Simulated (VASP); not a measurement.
# Fe (P6_3/mmc) in VASP: further runs, part 2 of 2

VASP 6.6.1. The steps go on from the part before.

### Step 4. Electric field gradients, PBE (zz strain of +3 %)

Input file INCAR:

```
SYSTEM = Fe
PREC = Accurate ; ENCUT = 520
EDIFF = 1E-8 ; ISMEAR = -1
SIGMA = 0.08 ; LREAL = .False.
LASPH = .True. ; NELM = 120
ALGO = Normal ; ISIF = 2
LWAVE = .False. ; LCHARG = .False.
GGA = PE ; LEFG = .True.
NBANDS = 15 ; GGA_COMPAT = .False.
```

Input file KPOINTS:

```
Automatic mesh
0
Gamma
  17 17 10
  0 0 0
```

Input file POSCAR:

```
Fe
1.0
    2.4341575853      0.0000000000      0.0000000000
   -1.2170787927      2.1080423057      0.0000000000
    0.0000000000      0.0000000000      3.9571925041
Fe
2
Direct
    0.3333333333      0.6666666667      0.2500000000
    0.6666666667      0.3333333333      0.7500000000
```

Potentials or basis: VASP PAW PBE potentials, release 64 (Fe).

Started as:

```sh
$ cat potpaw_PBE.64/Fe/POTCAR > POTCAR
$ mpirun -np 1 vasp_std > vasp.out
```

OUTCAR:

```text
SYSTEM = Fe
   PREC = Accurate
   ENCUT = 520
   EDIFF = 1E-8
   ISMEAR = -1
   LREAL = .False.
   LASPH = .True.
   NELM = 120
   ISIF = 2
   GGA = PE

 ion  position               nearest neighbor table
   1  0.333  0.667  0.250-   2 2.43   2 2.43   2 2.43   2 2.43   2 2.43   2 2.43
   2  0.667  0.333  0.750-   1 2.43   1 2.43   1 2.43   1 2.43   1 2.43   1 2.43

  LATTYP: Found a hexagonal cell.
 ALAT       =     2.4341575853
 C/A-ratio  =     1.6256928179

  Lattice vectors:

 A1 = (   2.4341575853,   0.0000000000,   0.0000000000)
 A2 = (  -1.2170787927,   2.1080423057,   0.0000000000)
 A3 = (   0.0000000000,   0.0000000000,   3.9571925041)

Analysis of symmetry for initial positions (statically):
=====================================================================
 Subroutine PRICEL returns:
 Original cell was already a primitive cell.

 Routine SETGRP: Setting up the symmetry group for a
 hexagonal supercell.

 Subroutine GETGRP returns: Found 24 space group operations
 (whereof 12 operations were pure point group operations)
 out of a pool of 24 trial point group operations.

The static configuration has the point symmetry D_3d.
 The point group associated with its full space group is D_6h.

Analysis of symmetry for dynamics (positions and initial velocities):
=====================================================================
 Subroutine PRICEL returns:
 Original cell was already a primitive cell.

 Routine SETGRP: Setting up the symmetry group for a
 hexagonal supercell.

 Subroutine GETGRP returns: Found 24 space group operations
 (whereof 12 operations were pure point group operations)
 out of a pool of 24 trial point group operations.

The dynamic configuration has the point symmetry D_3d.
 The point group associated with its full space group is D_6h.

 Subroutine INISYM returns: Found 24 space group operations
 (whereof 12 operations are pure point group operations),
 and found     1 'primitive' translations

----------------------------------------------------------------------------------------

                                     Primitive cell

  volume of cell :      20.3056

  direct lattice vectors                    reciprocal lattice vectors
     2.434157585  0.000000000  0.000000000     0.410819746  0.237186891  0.000000000
    -1.217078793  2.108042306  0.000000000     0.000000000  0.474373781  0.000000000
     0.000000000  0.000000000  3.957192504     0.000000000  0.000000000  0.252704411

  length of vectors
     2.434157585  2.434157585  3.957192504     0.474373781  0.474373781  0.252704411

  position of ions in fractional coordinates (direct lattice)
     0.333333333  0.666666667  0.250000000
     0.666666667  0.333333333  0.750000000

  ion indices of the primitive-cell ions
   primitive index   ion index
                 1           1
                 2           2

----------------------------------------------------------------------------------------
[... 87 lines left out ...]
   IALGO  =     38    algorithm
   IMIX   =      4    mixing-type and parameters
     AMIX     =   0.40;   BMIX     =  1.00
     AMIX_MAG =   1.60;   BMIX_MAG =  1.00
  volume/ion in A,a.u.               =      10.15        68.51
  Fermi-wavevector in a.u.,A,eV,Ry     =   1.512086  2.857428 31.108407  2.286403
  Thomas-Fermi vector in A             =   2.622057
   LORBIT       =      0    0 simple, 1 ext, 2 COOP (PROOUT), +10 PAW based schemes
   GGA     = PE    functional components
   LHFCALC =     F    Hartree Fock is set to
   AEXX    =    0.0000 exact exchange contribution
   IVDW    =     0    specifies the selected vdW correction
   LEPSILON=     F    determine dielectric tensor
   LRPA    =     F    only Hartree local field effects (RPA)
 non-spin polarized calculation
  energy-cutoff  :      520.00
  volume of cell :       20.31
 maximum number of plane-waves:       567
 NGX is ok and might be reduce to    18
   NGX =  9   NGY =  9   NGZ = 15

 number of electron      16.0000022 magnetization

 Free energy of the ion-electron system (eV)
  ---------------------------------------------------
  ext. energy  EPLUGINS =         0.00000000
  ---------------------------------------------------
  free energy    TOTEN  =       -16.31944784 eV

  energy without entropy =      -16.26232287  energy(sigma->0) =      -16.29088535

 E-fermi :   6.9480     XC(G=0): -13.8140

 val. band max:        6.9439268018   @ k =   0.2941   0.1176   0.0000
 cond. band min:       6.9546377604   @ k =   0.2941  -0.0000   0.2000
 fundamental gap:      0.0107109586
 Fermi energy:         6.9479960627

 k-point     1 :       0.0000    0.0000    0.0000
  band No.  band energies     occupation
      1      -1.9891      2.00000
      2       1.9879      2.00000
      3       5.2420      2.00000
      4       5.3112      2.00000
      5       5.3112      2.00000
      6       5.7345      2.00000
      7       5.7345      2.00000
      8       6.2361      1.99973
      9       6.2361      1.99973
     10       7.1395      0.16728
     11       7.6612      0.00027
     12       7.6612      0.00027
     13      15.3566      0.00000
     14      29.2522      0.00000
[... 401 lines left out ...]
      2       3.3678      2.00000
      3       3.5670      2.00000
      4       3.8241      2.00000
      5       5.1102      2.00000
      6       5.3469      2.00000
      7       5.8674      2.00000
      8       6.3535      1.99882
      9       7.1237      0.20014
     10       7.6392      0.00035
     11       7.8067      0.00004
     12      14.0828      0.00000
     13      15.8814      0.00000
     14      20.7126      0.00000
     15      21.4622      0.00000

 [... further k-points ...]

------------------------ aborting loop because EDIFF is reached ----------------------------------------

  FORCE on cell =-STRESS in cart. coord.  units (eV):
  Direction    XX          YY          ZZ          XY          YZ          ZX
  --------------------------------------------------------------------------------------
  -------------------------------------------------------------------------------------
  Total        0.6372056      0.6372056     -0.9269877     -0.0000000      0.0000000      0.0000000
  in kB       50.2776512     50.2776512    -73.1424301     -0.0000000      0.0000000      0.0000000
  external PRESSURE =       9.1376241 kB  Pullay stress =       0.0000000 kB

 VOLUME and BASIS-vectors are now :
 -----------------------------------------------------------------------------
  energy-cutoff  :      520.00
  volume of cell :       20.31
      direct lattice vectors                 reciprocal lattice vectors
     2.434157585  0.000000000  0.000000000     0.410819746  0.237186891  0.000000000
    -1.217078793  2.108042306  0.000000000     0.000000000  0.474373781  0.000000000
     0.000000000  0.000000000  3.957192504     0.000000000  0.000000000  0.252704411

 POSITION                                       TOTAL-FORCE (eV/Angst)
 -----------------------------------------------------------------------------------
     -0.00000      1.40536      0.98930         0.000000      0.000000      0.000000
      1.21708      0.70268      2.96789        -0.000000     -0.000000      0.000000
 -----------------------------------------------------------------------------------
    total drift:                               -0.000000      0.000000     -0.000000

  FREE ENERGIE OF THE ION-ELECTRON SYSTEM (eV)
  ---------------------------------------------------
  free  energy   TOTEN  =       -16.3194478379 eV

  energy  without entropy=      -16.2623228654  energy(sigma->0) =      -16.29088535

 Electric field gradients (V/A^2)
---------------------------------------------------------------------
 ion       V_xx      V_yy      V_zz      V_xy      V_xz      V_yz
---------------------------------------------------------------------
   1       0.021     0.021    -0.043     0.000     0.000    -0.000
   2       0.021     0.021    -0.043     0.000    -0.000     0.000
---------------------------------------------------------------------

 Electric field gradients after diagonalization (V/A^2)
 (convention: |V_zz| > |V_xx| > |V_yy|)
----------------------------------------------------------------------
 ion       V_xx      V_yy      V_zz     asymmetry (V_yy - V_xx)/ V_zz
----------------------------------------------------------------------
   1       0.022     0.021    -0.043       0.008
   2       0.022     0.021    -0.043       0.008
----------------------------------------------------------------------

           NMR quadrupolar parameters

 Cq : quadrupolar parameter    Cq=e*Q*V_zz/h
 eta: asymmetry parameters     (V_yy - V_xx)/ V_zz
 Q  : nuclear electric quadrupole moment in mb (millibarn)
----------------------------------------------------------------------
 ion       Cq(MHz)       eta       Q (mb)
----------------------------------------------------------------------
   1      -0.000       0.008       1.000
   2      -0.000       0.008       1.000
----------------------------------------------------------------------
```

OSZICAR:

```text
N       E                     dE             d eps       ncg     rms          rms(c)
DAV:   1     0.738672076056E+02    0.73867E+02   -0.72038E+03  6116   0.143E+03
DAV:   2    -0.176258327336E+02   -0.91493E+02   -0.81666E+02  5947   0.241E+02
DAV:   3    -0.194921249233E+02   -0.18663E+01   -0.17988E+01  7186   0.501E+01
DAV:   4    -0.195036325856E+02   -0.11508E-01   -0.11506E-01  7144   0.335E+00
DAV:   5    -0.195037826810E+02   -0.15010E-03   -0.15010E-03  7298   0.376E-01    0.173E+01
DAV:   6    -0.165489085872E+02    0.29549E+01   -0.12510E+01  6570   0.757E+01    0.263E+00
DAV:   7    -0.163576813408E+02    0.19123E+00   -0.88312E-01  7046   0.188E+01    0.102E+00
DAV:   8    -0.163310862055E+02    0.26595E-01   -0.56961E-03  9089   0.119E+00    0.494E-01
DAV:   9    -0.163194917525E+02    0.11594E-01   -0.19819E-03  9105   0.553E-01    0.796E-02
DAV:  10    -0.163194610255E+02    0.30727E-04   -0.19885E-04  7756   0.262E-01    0.365E-02
DAV:  11    -0.163194460645E+02    0.14961E-04   -0.14148E-05  7737   0.842E-02    0.410E-03
DAV:  12    -0.163194472203E+02   -0.11558E-05   -0.75175E-07  6710   0.103E-02    0.199E-03
DAV:  13    -0.163194475995E+02   -0.37921E-06   -0.67184E-09  5647   0.916E-04    0.467E-04
DAV:  14    -0.163194478431E+02   -0.24356E-06   -0.13874E-09  3789   0.489E-04    0.470E-05
DAV:  15    -0.163194478379E+02    0.52009E-08   -0.51797E-10  3488   0.338E-04
   1 F= -.16319448E+02 E0= -.16290885E+02  d E =-.571250E-01
```

stdout:

```text
POSCAR found type information on POSCAR Fe
 POSCAR found :  1 types and       2 ions
 scaLAPACK will be used
 LDA part: xc-table for (Slater+PW92), standard interpolation
 POSCAR, INCAR and KPOINTS ok, starting setup
 FFT: planning ... GRIDC
 FFT: planning ... GRID_SOFT
 FFT: planning ... GRID
 WAVECAR not read
 entering main loop
ion   1

ion   2
```

It took 41 s on 1 thread of AMD EPYC 7R13 (Zen 3), shared host; peak memory 0.14 GiB.

What came out:

| Quantity | Value |
| --- | --- |
| Free energy | -16.3194 eV |
| Pressure | 0.9 GPa |
| Band gap on the k mesh | zero (bands 8 and 9 overlap by 1.85 eV) |
| Largest electric field gradient by atom | zero within the noise of the run |

Caveat: the cell differs from its parent crystal (zz strain of +3 %); the run has no spin polarisation.

### Step 5. Electric field gradients, PBE (equal xx and yy strain of +2 %)

Input file INCAR:

```
PREC     = Accurate       # precision mode
ENCUT    = 520            # plane-wave cutoff, eV
EDIFF    = 1E-8           # SCF threshold, eV
ISMEAR   = -1             # smearing method
SIGMA    = 0.08           # smearing width, eV
LREAL    = F              # projectors in reciprocal space
LASPH    = T              # aspherical terms in the spheres
NELM     = 120            # most SCF steps
ALGO     = Normal         # electronic algorithm
ISIF     = 2              # what is computed and relaxed
LWAVE    = F              # write WAVECAR
LCHARG   = F              # write CHGCAR
GGA      = PE             # functional
LEFG     = T            
NBANDS   = 15             # bands
GGA_COMPAT= F
```

Input file KPOINTS:

```
Automatic mesh
0
Gamma
  17 17 10
```

Input file POSCAR:

```
Fe
1.0
    2.4828407370      0.0000000000      0.0000000000
   -1.2414203685      2.1502031518      0.0000000000
    0.0000000000      0.0000000000      3.8419344700
Fe
2
Direct
    0.3333333333      0.6666666667      0.2500000000
    0.6666666667      0.3333333333      0.7500000000
```

Potentials or basis: VASP PAW PBE potentials, release 64 (Fe).

Started as:

```sh
$ cat potpaw_PBE.64/Fe/POTCAR > POTCAR
$ mpirun -np 1 vasp_std > vasp.out
```

OUTCAR:

```text
PREC = Accurate
   ENCUT = 520
   EDIFF = 1E-8
   ISMEAR = -1
   LREAL = F
   LASPH = T
   NELM = 120
   ISIF = 2
   GGA = PE

 ion  position               nearest neighbor table
   1  0.333  0.667  0.250-   2 2.40   2 2.40   2 2.40   2 2.40   2 2.40   2 2.40
   2  0.667  0.333  0.750-   1 2.40   1 2.40   1 2.40   1 2.40   1 2.40   1 2.40

  LATTYP: Found a hexagonal cell.
 ALAT       =     2.4828407370
 C/A-ratio  =     1.5473946487

  Lattice vectors:

 A1 = (   2.4828407370,   0.0000000000,   0.0000000000)
 A2 = (  -1.2414203685,   2.1502031518,   0.0000000000)
 A3 = (   0.0000000000,   0.0000000000,   3.8419344700)

Analysis of symmetry for initial positions (statically):
=====================================================================
 Subroutine PRICEL returns:
 Original cell was already a primitive cell.

 Routine SETGRP: Setting up the symmetry group for a
[... 622 lines left out ...]
  energy-cutoff  :      520.00
  volume of cell :       20.51
      direct lattice vectors                 reciprocal lattice vectors
     2.482840737  0.000000000  0.000000000     0.402764456  0.232536167  0.000000000
    -1.241420369  2.150203152  0.000000000     0.000000000  0.465072335  0.000000000
     0.000000000  0.000000000  3.841934470     0.000000000  0.000000000  0.260285543

 POSITION                                       TOTAL-FORCE (eV/Angst)
 -----------------------------------------------------------------------------------
     -0.00000      1.43347      0.96048        -0.000000      0.000000      0.000000
      1.24142      0.71673      2.88145         0.000000     -0.000000      0.000000
 -----------------------------------------------------------------------------------
    total drift:                                0.000000     -0.000000     -0.000000

  FREE ENERGIE OF THE ION-ELECTRON SYSTEM (eV)
  ---------------------------------------------------
  free  energy   TOTEN  =       -16.3250979227 eV

  energy  without entropy=      -16.2690632994  energy(sigma->0) =      -16.29708061

 Electric field gradients (V/A^2)
---------------------------------------------------------------------
 ion       V_xx      V_yy      V_zz      V_xy      V_xz      V_yz
---------------------------------------------------------------------
   1       5.891     5.890   -11.781    -0.001     0.000     0.000
   2       5.891     5.890   -11.781    -0.001     0.000     0.000
---------------------------------------------------------------------

 Electric field gradients after diagonalization (V/A^2)
 (convention: |V_zz| > |V_xx| > |V_yy|)
----------------------------------------------------------------------
 ion       V_xx      V_yy      V_zz     asymmetry (V_yy - V_xx)/ V_zz
----------------------------------------------------------------------
   1       5.892     5.889   -11.781       0.000
   2       5.892     5.889   -11.781       0.000
----------------------------------------------------------------------

           NMR quadrupolar parameters

 Cq : quadrupolar parameter    Cq=e*Q*V_zz/h
 eta: asymmetry parameters     (V_yy - V_xx)/ V_zz
 Q  : nuclear electric quadrupole moment in mb (millibarn)
----------------------------------------------------------------------
 ion       Cq(MHz)       eta       Q (mb)
----------------------------------------------------------------------
   1      -0.028       0.000       1.000
   2      -0.028       0.000       1.000
----------------------------------------------------------------------
```

OSZICAR:

```text
N       E                     dE             d eps       ncg     rms          rms(c)
DAV:   1     0.767083783045E+02    0.76708E+02   -0.72148E+03  6020   0.142E+03
DAV:   2    -0.175167711931E+02   -0.94225E+02   -0.84049E+02  5940   0.243E+02
DAV:   3    -0.195060623166E+02   -0.19893E+01   -0.19155E+01  7319   0.516E+01
DAV:   4    -0.195181233593E+02   -0.12061E-01   -0.12060E-01  6948   0.342E+00
DAV:   5    -0.195182795489E+02   -0.15619E-03   -0.15619E-03  7396   0.384E-01    0.171E+01
DAV:   6    -0.165646486734E+02    0.29536E+01   -0.12761E+01  6563   0.762E+01    0.276E+00
DAV:   7    -0.163630440736E+02    0.20160E+00   -0.93735E-01  6871   0.193E+01    0.101E+00
DAV:   8    -0.163367508892E+02    0.26293E-01   -0.58658E-03  8987   0.122E+00    0.492E-01
DAV:   9    -0.163251329379E+02    0.11618E-01   -0.20355E-03  8991   0.560E-01    0.781E-02
DAV:  10    -0.163251084432E+02    0.24495E-04   -0.20386E-04  7532   0.267E-01    0.350E-02
DAV:  11    -0.163250967041E+02    0.11739E-04   -0.14650E-05  7571   0.847E-02    0.276E-03
DAV:  12    -0.163250975175E+02   -0.81336E-06   -0.75152E-07  6831   0.117E-02    0.141E-03
DAV:  13    -0.163250976469E+02   -0.12939E-06   -0.11089E-08  6121   0.125E-03    0.559E-04
DAV:  14    -0.163250979292E+02   -0.28232E-06   -0.95571E-10  3607   0.372E-04    0.485E-05
DAV:  15    -0.163250979227E+02    0.65368E-08   -0.22761E-10  3362   0.219E-04
   1 F= -.16325098E+02 E0= -.16297081E+02  d E =-.560346E-01
```

stdout:

```text
POSCAR found type information on POSCAR Fe
 POSCAR found :  1 types and       2 ions
 scaLAPACK will be used
 LDA part: xc-table for (Slater+PW92), standard interpolation
 POSCAR, INCAR and KPOINTS ok, starting setup
 FFT: planning ... GRIDC
 FFT: planning ... GRID_SOFT
 FFT: planning ... GRID
 WAVECAR not read
 entering main loop
ion   1

ion   2
```

Run time: 39 s. Hardware: 1 thread of AMD EPYC 7R13 (Zen 3), shared host; peak memory 0.14 GiB.

What came out:

```yaml
Free_energy: -16.3251 eV
Pressure: -1.7 GPa
Band_gap_on_the_k_mesh: zero (bands 8 and 9 overlap by 1.75 eV)
Largest_electric_field_gradient_by_atom: Fe -11.8 V/Å²
```

Levels at points of the mesh, in eV from the Fermi level:
```csv
k point,band 5,band 6,band 7,band 8,band 9,band 10,band 11,band 12
"(0.00, 0.00, 0.00)",-1.37,-1.16,-1.16,-0.94,-0.94,0.70,0.70,0.82
"(0.00, 0.00, 0.50)",-1.81,-1.81,-1.81,-1.81,0.33,0.33,0.33,0.33
```

Electric field gradients, principal values (V/Å²):
| atom | least | middle | greatest (by size) |
| --- | --- | --- | --- |
| 1 Fe | 5.889 | 5.892 | -11.781 |
| 2 Fe | 5.889 | 5.892 | -11.781 |

Caveat: the cell differs from its parent crystal (equal xx and yy strain of +2 %); without QUAD_EFG the Cq values of the log hold for a quadrupole moment of 1 mb, not for the nuclei; the run has no spin polarisation.

### Step 6. The runs side by side

| cell | gap on the mesh (eV) | pressure (GPa) |
| --- | --- | --- |
| a = 2.434, b = 2.434, c = 3.765 Å, angles 90.0, 90.0, 120.0°, 2 atoms | none | 17.5 |
| a = 2.434, b = 2.434, c = 3.804 Å, angles 90.0, 90.0, 120.0°, 2 atoms | none | 13.7 |
| a = 2.434, b = 2.434, c = 3.957 Å, angles 90.0, 90.0, 120.0°, 2 atoms | none | 0.9 |
| a = 2.483, b = 2.483, c = 3.842 Å, angles 90.0, 90.0, 120.0°, 2 atoms | none | -1.7 |

Alike in all rows: task electric field gradients; level PBE; potentials or basis VASP PAW PBE potentials, release 64 (Fe); no spin polarisation; k mesh 17 × 17 × 10; cutoff (eV) 520; smearing fermi-dirac 0.08 eV.

Caveats: the run has no spin polarisation; the cell stands under pressure (at least some runs).

Total energies depend on the potentials used, so only differences within one code and one set of settings carry meaning.
